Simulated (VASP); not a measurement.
**HfCrSe4: single point with PBEsol**

Crystal: HfCrSe4.

```xyz
6
Lattice="6.0802 0.0000 0.0000 0.0000 3.6571 0.0000 0.0000 0.0000 6.1799" Properties=species:S:1:pos:R:3 pbc="T T T"
Se    1.5200    0.0000    2.0394
Se    4.5601    0.0000    4.1405
Se    1.5200    1.8285    5.1293
Se    4.5601    1.8285    1.0506
Cr    0.0000    0.0000    0.0000
Hf    0.0000    1.8285    3.0899
```

| Quantity | Value |
| --- | --- |
| Program | VASP 6.6.1 |
| Task | single point |
| Functional | PBEsol |
| Potentials or basis | VASP PAW PBE potentials, release 64 (Se, Cr_pv, Hf_pv) |
| Cutoff | 520 eV |
| k mesh | 3 × 5 × 3 |
| Occupations | fermi-dirac, width 0.1 eV |
| Spin | no spin polarisation |

The pressure is -3.0 GPa and the largest force is 1.528 eV/Å. The band gap on the k mesh is zero (band 23 reaches 3.74 eV, above the bottom of band 24 at 3.64 eV).

Forces in eV/Å, atoms in the order of the input:
```
Se   0.501  0.000 -0.926
Se  -0.501  0.000  0.926
Se  -0.142  0.000  1.522
Se   0.142  0.000 -1.522
Cr   0.000  0.000  0.000
Hf   0.000  0.000  0.000
```

Stress tensor (GPa, compression positive):
```
 0.20  0.00  2.09
 0.00 -5.32  0.00
 2.09  0.00 -3.81
```

Levels at points of the mesh, in eV from the Fermi level:
```tsv
k point	band 20	band 21	band 22	band 23	band 24	band 25	band 26	band 27
(0.00, 0.00, 0.00)	-0.46	-0.15	-0.04	0.06	0.18	0.28	1.09	1.36
```

It took 80 s on 1 thread of Intel(R) Xeon(R) Platinum 8375C CPU @ 2.90GHz (Ice Lake), on a shared host, peak memory 0.27 GiB.

Caveat: the PAW data sets were made with another functional, which shifts forces and pressure a little; spin-orbit coupling is left out, which moves the levels of the heavy elements; this functional lacks dispersion, which binds the layers, so the pressure and a relaxed spacing across them are unreliable; the run has no spin polarisation. With open d or f shells a metallic result of PBEsol can be an artefact of self-interaction; +U or a hybrid may open a gap.
